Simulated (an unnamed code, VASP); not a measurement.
**Two plane-wave programs on Zr5Cl**

```xyz
6
Lattice="3.2524 0.0000 0.0000 -1.6262 2.8167 0.0000 0.0000 0.0000 14.3485" Properties=species:S:1:pos:R:3 pbc="T T T"
Zr    0.0000    1.8778    2.0435
Zr    0.0000    0.0000    4.5996
Zr    0.0000    1.8778   12.3050
Zr    0.0000    0.0000    9.7489
Zr    0.0000    1.8778    7.1742
Cl    0.0000    0.0000    0.0000
```

Alike in both runs: functional PBE; k mesh 12 × 12 × 2; occupations gaussian, width 0.1 eV; no spin polarisation.

The unnamed code relaxed the structure, and its values are those at the end. VASP's run is a single point on that final structure, the one shown.

```csv
,VASP,unnamed code
version,VASP 6.6.1,unnamed code
potentials or method,"VASP PAW PBE potentials, release 64 (Zr_sv, Cl)","scalar-relativistic, plane waves, PAW"
plane-wave cutoff (eV),520,420
valence electrons in the cell,67,67
```

```csv
,VASP,unnamed code,unnamed code less VASP
gap on the k mesh at the Fermi level (eV),none,none,-
pressure (GPa),0.0,0.0,-0.03
rms of the force components (eV/Å),0.009,0.000,-0.0084
```

A gap of «none» marks a metal or a gap that the smearing closes.

Time and hardware:

|  | unnamed code | VASP |
| --- | --- | --- |
| wall time | 123 s | not given |
| run on | 1 thread | 1 core |
| processor | Intel Xeon at 2.5 GHz (Skylake/Cascade Lake) | virtual AMD Turin |
| launch command | `dft run input.yaml --threads 1 --pin off --max-ram 2560MiB --backend cpu --events-out ev --progress --plain --runs-dir out` | `mpirun -np 1 vasp_std > vasp.out` |

Each time is that of a single run on a host shared with other jobs, which can slow it. The unnamed code's time covers its whole relaxation, of 5 steps. The unnamed code was a development build. These times show the scale of the cost.
